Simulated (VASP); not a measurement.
# Be2ZnSO3 (P3m1) in VASP: single point with PBE

Aim: the single point of Be2ZnSO3 with PBE.

All numbers are computed with VASP 6.6.1; they aren't measurements. Logs are shortened: lines on timing, memory, paths and dates and some standing lists are left out, and cuts for length are marked.

## 1. The cell of the first run

The structure is trigonal, space group P3m1 (No. 156). The conventional cell has a = 2.748 Å, b = 2.748 Å, c = 10.944 Å, α = 90.00°, β = 90.00°, γ = 120.00°. Within 2.2 Å of Be (site symmetry 3m) lie 4 O at 1.66 to 1.67 Å. Be (site symmetry 3m) has 4 O at 1.66 to 1.69 Å within 2.2 Å. Within 2.8 Å of Zn (site symmetry 3m) lie 1 O at 2.08 Å and 6 Zn at 2.75 Å. S (site symmetry 3m) has 1 O at 1.52 Å within 2.0 Å. O (site symmetry 3m) has 1 S at 1.52 Å and 1 Be at 1.66 Å within 2.0 Å. O (site symmetry 3m) has 4 Be at 1.67 to 1.69 Å within 2.2 Å. O (site symmetry 3m) has 3 Be at 1.66 Å and 1 Zn at 2.08 Å within 2.2 Å.

## 2. Single point, PBE

INCAR reads:

```
PREC = Accurate
ENCUT = 600
EDIFF = 1E-6
ISMEAR = 0
SIGMA = 0.1
LREAL = False
LASPH = True
NELM = 120
ALGO = Normal
ISIF = 2
LWAVE = False
LCHARG = True
GGA = PE
LELF = True
LVHAR = True
NBANDS = 29
GGA_COMPAT = False
```

KPOINTS reads:

```
Automatic mesh
0
Gamma
  6 6 2
```

POSCAR reads:

```
Be2ZnSO3
1.0
    2.7479605526      0.0000000000      0.0000000000
   -1.3739802763      2.3798036471      0.0000000000
    0.0000000000      0.0000000000     10.9441078863
Be Zn S O
2 1 1 3
Direct
    0.3333333333      0.6666666667      0.0903409032
    0.6666666667      0.3333333333      0.2911885728
    0.0000000000      0.0000000000      0.5271315815
    0.3333333333      0.6666666667      0.7999017451
    0.3333333333      0.6666666667      0.9387314781
    0.6666666667      0.3333333333      0.1368549783
    0.0000000000      0.0000000000      0.3368507410
```

Potentials or basis: VASP PAW PBE potentials, release 64 (Be, Zn, S, O).

The run is started by

```console
$ cat potpaw_PBE.64/Be/POTCAR potpaw_PBE.64/Zn/POTCAR potpaw_PBE.64/S/POTCAR potpaw_PBE.64/O/POTCAR > POTCAR
$ mpirun -np 1 vasp_std > vasp.out
```

OUTCAR:

```text
PREC = Accurate
   ENCUT = 600
   EDIFF = 1E-6
   ISMEAR = 0
   LREAL = False
   LASPH = True
   NELM = 120
   ISIF = 2
   GGA = PE

 ion  position               nearest neighbor table
   1  0.333  0.667  0.090-   5 1.66   6 1.67   6 1.67   6 1.67
   2  0.667  0.333  0.291-   7 1.66   7 1.66   7 1.66   6 1.69
   3  0.000  0.000  0.527-   7 2.08
   4  0.333  0.667  0.800-   5 1.52
   5  0.333  0.667  0.939-   4 1.52   1 1.66
   6  0.667  0.333  0.137-   1 1.67   1 1.67   1 1.67   2 1.69
   7  0.000  0.000  0.337-   2 1.66   2 1.66   2 1.66   3 2.08

  LATTYP: Found a hexagonal cell.
 ALAT       =     2.7479605526
 C/A-ratio  =     3.9826291815

  Lattice vectors:

 A1 = (   2.7479605526,   0.0000000000,   0.0000000000)
 A2 = (  -1.3739802763,   2.3798036471,   0.0000000000)
 A3 = (   0.0000000000,   0.0000000000,  10.9441078863)

Analysis of symmetry for initial positions (statically):
=====================================================================
 Subroutine PRICEL returns:
 Original cell was already a primitive cell.

 Routine SETGRP: Setting up the symmetry group for a
 hexagonal supercell.

 Subroutine GETGRP returns: Found  6 space group operations
 (whereof  6 operations were pure point group operations)
 out of a pool of 24 trial point group operations.

The static configuration has the point symmetry C_3v.

Analysis of symmetry for dynamics (positions and initial velocities):
=====================================================================
 Subroutine PRICEL returns:
 Original cell was already a primitive cell.

 Routine SETGRP: Setting up the symmetry group for a
 hexagonal supercell.

 Subroutine GETGRP returns: Found  6 space group operations
 (whereof  6 operations were pure point group operations)
 out of a pool of 24 trial point group operations.

The dynamic configuration has the point symmetry C_3v.

 Subroutine INISYM returns: Found  6 space group operations
 (whereof  6 operations are pure point group operations),
 and found     1 'primitive' translations

----------------------------------------------------------------------------------------

                                     Primitive cell

  volume of cell :      71.5702

  direct lattice vectors                    reciprocal lattice vectors
     2.747960553  0.000000000  0.000000000     0.363906243  0.210101367  0.000000000
    -1.373980276  2.379803647  0.000000000     0.000000000  0.420202734  0.000000000
     0.000000000  0.000000000 10.944107886     0.000000000  0.000000000  0.091373368

  length of vectors
     2.747960553  2.747960553 10.944107886     0.420202734  0.420202734  0.091373368

  position of ions in fractional coordinates (direct lattice)
     0.333333333  0.666666667  0.090340903
     0.666666667  0.333333333  0.291188573
     0.000000000  0.000000000  0.527131582
     0.333333333  0.666666667  0.799901745
     0.333333333  0.666666667  0.938731478
     0.666666667  0.333333333  0.136854978
     0.000000000  0.000000000  0.336850741

  ion indices of the primitive-cell ions
   primitive index   ion index
                 1           1
                 2           2
                 3           3
                 4           4
                 5           5
                 6           6
                 7           7

----------------------------------------------------------------------------------------

 KPOINTS: Automatic mesh

Automatic generation of k-mesh.
 Grid dimensions read from file:
 generate k-points for:    6    6    2

 Generating k-lattice:

  Cartesian coordinates                     Fractional coordinates (reciprocal lattice)
     0.060651040  0.035016895  0.000000000     0.166666667  0.000000000  0.000000000
     0.000000000  0.070033789  0.000000000     0.000000000  0.166666667  0.000000000
     0.000000000  0.000000000  0.045686684     0.000000000  0.000000000  0.500000000

  Length of vectors
     0.070033789  0.070033789  0.045686684

  Shift w.r.t. Gamma in fractional coordinates (k-lattice)
     0.000000000  0.000000000  0.000000000

 Subroutine IBZKPT returns following result:
 ===========================================

 Found     14 irreducible k-points:

 Following reciprocal coordinates:
            Coordinates               Weight
  0.000000  0.000000  0.000000      1.000000
  0.166667 -0.000000  0.000000      6.000000
  0.333333 -0.000000  0.000000      6.000000
  0.500000 -0.000000  0.000000      3.000000
  0.166667  0.166667  0.000000      6.000000
  0.333333  0.166667  0.000000     12.000000
  0.333333  0.333333  0.000000      2.000000
  0.000000  0.000000  0.500000      1.000000
  0.166667 -0.000000  0.500000      6.000000
  0.333333 -0.000000  0.500000      6.000000
  0.500000 -0.000000  0.500000      3.000000
  0.166667  0.166667  0.500000      6.000000
  0.333333  0.166667  0.500000     12.000000
  0.333333  0.333333  0.500000      2.000000
   k-points           NKPTS =     14   k-points in BZ     NKDIM =     14   number of bands    NBANDS=     29
   number of dos      NEDOS =    301   number of ions     NIONS =      7
   total plane-waves  NPLWV =  51840
   dimension x,y,z NGX =    24 NGY =   24 NGZ =   90
   dimension x,y,z NGXF=    48 NGYF=   48 NGZF=  180
   ions per type =               2   1   1   3
   NGX,Y,Z   is equivalent  to a cutoff of  14.52, 14.52, 13.67 a.u.
   NGXF,Y,Z  is equivalent  to a cutoff of  29.04, 29.04, 27.34 a.u.
 SYSTEM =  unknown system
   PREC   = accura    normal or accurate (medium, high low for compatibility)
   ISTART =      0    job   : 0-new  1-cont  2-samecut
   ICHARG =      2    charge: 1-file 2-atom 10-const
   ISPIN  =      1    spin polarized calculation?
   LNONCOLLINEAR =      F non collinear calculations
   LSORBIT =      F    spin-orbit coupling
   LASPH  =      T    aspherical Exc in radial PAW
   ENCUT  =  600.0 eV  44.10 Ry    6.64 a.u.   5.49  5.49 21.86*2*pi/ulx,y,z
   NELM   =    120;   NELMIN=  2; NELMDL= -5     # of ELM steps
   EDIFF  = 0.1E-05   stopping-criterion for ELM
   LREAL  =      F    real-space projection
   EDIFFG = 0.1E-04   stopping-criterion for IOM
   NSW    =      0    number of steps for IOM
   IBRION =     -1    ionic relax: 0-MD 1-quasi-New 2-CG
   NFREE  =      0    steps in history (QN), initial steepest desc. (CG)
   ISIF   =      2    stress and relaxation
   ISYM   =      2    0-nonsym 1-usesym 2-fastsym
   POTIM  = 0.5000    time-step for ionic-motion
   TEBEG  =    0.0;   TEEND  =   0.0 temperature during run
   PSTRESS=    0.0 pullay stress
   NELECT =      40.0000    total number of electrons
   NUPDOWN=      -1.0000    fix difference up-down
   EMIN   =  10.00;   EMAX   =-10.00  energy-range for DOS
   EFERMI =   0.00;   METHOD = LEGACY
   ISMEAR =     0;   SIGMA  =   0.10  broadening in eV -4-tet -1-fermi 0-gaus
   EFERMI_NEDOS =   21; number of points for ismear=-14 and -15
   IALGO  =     38    algorithm
   IMIX   =      4    mixing-type and parameters
     AMIX     =   0.40;   BMIX     =  1.00
     AMIX_MAG =   1.60;   BMIX_MAG =  1.00
  volume/ion in A,a.u.               =      10.22        69.00
  Fermi-wavevector in a.u.,A,eV,Ry     =   1.348500  2.548295 24.741531  1.818451
  Thomas-Fermi vector in A             =   2.476163
   LORBIT       =      0    0 simple, 1 ext, 2 COOP (PROOUT), +10 PAW based schemes
   GGA     = PE    functional components
   LHFCALC =     F    Hartree Fock is set to
   AEXX    =    0.0000 exact exchange contribution
   IVDW    =     0    specifies the selected vdW correction
   LEPSILON=     F    determine dielectric tensor
   LRPA    =     F    only Hartree local field effects (RPA)
 non-spin polarized calculation
 Gauss-broadening in eV      SIGMA  =   0.10
  energy-cutoff  :      600.00
  volume of cell :       71.57
 maximum number of plane-waves:      2432
 NGX is ok and might be reduce to    24

 number of electron      40.0000000 magnetization

 Free energy of the ion-electron system (eV)
  ---------------------------------------------------
  ext. energy  EPLUGINS =         0.00000000
  ---------------------------------------------------
  free energy    TOTEN  =       -38.91566323 eV

  energy without entropy =      -38.90405472  energy(sigma->0) =      -38.90985898

 E-fermi :   4.3415     XC(G=0): -10.8345

 val. band max:        4.2880684297   @ k =   0.3333   0.1667   0.0000
 cond. band min:       4.6449798862   @ k =   0.5000  -0.0000   0.5000
 fundamental gap:      0.3569114565
 Fermi energy:         4.3414536153

 k-point     1 :       0.0000    0.0000    0.0000
  band No.  band energies     occupation
      1     -18.1738      2.00000
      2     -15.4380      2.00000
      3     -14.4390      2.00000
      4      -9.9996      2.00000
      5      -4.4477      2.00000
      6      -2.9683      2.00000
[... 21 lines left out ...]
     28      16.4840      0.00000
     29      16.4944      0.00000

 k-point     2 :       0.1667   -0.0000    0.0000
  band No.  band energies     occupation
      1     -17.9244      2.00000
      2     -15.1719      2.00000
      3     -14.2425      2.00000
      4      -9.5435      2.00000
      5      -4.1436      2.00000
      6      -2.6046      2.00000
[... 21 lines left out ...]
     28      16.4853      0.00000
     29      17.0715      0.00000

 k-point     3 :       0.3333   -0.0000    0.0000
  band No.  band energies     occupation
      1     -17.3762      2.00000
      2     -14.5473      2.00000
      3     -13.8344      2.00000
      4      -8.3358      2.00000
      5      -3.7091      2.00000
      6      -2.6000      2.00000
[... 318 lines left out ...]
      5      -3.6573      2.00000
      6      -2.6890      2.00000
[... 21 lines left out ...]
     28      14.8346      0.00000
     29      15.2326      0.00000

 k-point    14 :       0.3333    0.3333    0.5000
  band No.  band energies     occupation
      1     -16.9274      2.00000
      2     -13.9664      2.00000
      3     -13.5276      2.00000
      4      -6.9472      2.00000
      5      -2.8008      2.00000
      6      -2.6607      2.00000
[... 21 lines left out ...]
     28      14.1515      0.00000
     29      15.6433      0.00000

------------------------ aborting loop because EDIFF is reached ----------------------------------------

  FORCE on cell =-STRESS in cart. coord.  units (eV):
  Direction    XX          YY          ZZ          XY          YZ          ZX
  --------------------------------------------------------------------------------------
  -------------------------------------------------------------------------------------
  Total       -0.3806269     -0.3806269     -0.3952273      0.0000000      0.0000000      0.0000000
  in kB       -8.5207558     -8.5207558     -8.8476012      0.0000000      0.0000000      0.0000000
  external PRESSURE =      -8.6297043 kB  Pullay stress =       0.0000000 kB

 VOLUME and BASIS-vectors are now :
 -----------------------------------------------------------------------------
  energy-cutoff  :      600.00
  volume of cell :       71.57
      direct lattice vectors                 reciprocal lattice vectors
     2.747960553  0.000000000  0.000000000     0.363906243  0.210101367  0.000000000
    -1.373980276  2.379803647  0.000000000     0.000000000  0.420202734  0.000000000
     0.000000000  0.000000000 10.944107886     0.000000000  0.000000000  0.091373368

 POSITION                                       TOTAL-FORCE (eV/Angst)
 -----------------------------------------------------------------------------------
     -0.00000      1.58654      0.98870         0.000000     -0.000000      0.096680
      1.37398      0.79327      3.18680         0.000000      0.000000      0.130790
      0.00000      0.00000      5.76898        -0.000000     -0.000000      0.078547
     -0.00000      1.58654      8.75421         0.000000      0.000000      0.327850
     -0.00000      1.58654     10.27358        -0.000000      0.000000     -0.358381
      1.37398      0.79327      1.49776        -0.000000      0.000000     -0.107102
      0.00000      0.00000      3.68653        -0.000000      0.000000     -0.168384
 -----------------------------------------------------------------------------------
    total drift:                                0.000000     -0.000000     -0.002061

  FREE ENERGIE OF THE ION-ELECTRON SYSTEM (eV)
  ---------------------------------------------------
  free  energy   TOTEN  =       -38.9156632293 eV

  energy  without entropy=      -38.9040547238  energy(sigma->0) =      -38.90985898
```

Wall time 68 s (1 thread of Intel Xeon (Emerald Rapids), shared host); peak memory 0.23 GiB.

Results:

```
Free energy            : -38.9157 eV
Pressure               : -0.9 GPa
Largest force          : 0.358 eV/Å
Band gap on the k mesh : zero (bands 20 and 21 overlap by 1.82 eV)
```

Forces in eV/Å, atoms in the order of the input:
```
Be   0.000  0.000  0.097
Be   0.000  0.000  0.131
Zn   0.000  0.000  0.079
S    0.000  0.000  0.328
O    0.000  0.000 -0.358
O    0.000  0.000 -0.107
O    0.000  0.000 -0.168
```

Levels at points of the mesh, in eV from the Fermi level:
| k point | band 17 | band 18 | band 19 | band 20 | band 21 | band 22 | band 23 | band 24 |
| --- | --- | --- | --- | --- | --- | --- | --- | --- |
| (0.00, 0.00, 0.00) | -2.13 | -1.98 | -1.98 | 1.36 | 3.43 | 3.43 | 5.15 | 7.00 |
| (0.50, 0.00, 0.00) | -3.21 | -3.02 | -2.79 | 0.33 | 1.50 | 2.02 | 4.61 | 6.06 |
| (0.00, 0.00, 0.50) | -2.53 | -1.98 | -1.98 | 1.73 | 3.43 | 3.43 | 4.75 | 7.39 |
| (0.50, 0.00, 0.50) | -3.22 | -3.01 | -2.79 | 0.30 | 1.50 | 2.05 | 4.62 | 6.44 |

Caveat: the k points lie up to 0.44 Å⁻¹ apart, too coarse for converged energies and pressures of a metal.

The gap in the log of VASP goes by the Fermi energy; the results here count the filled bands.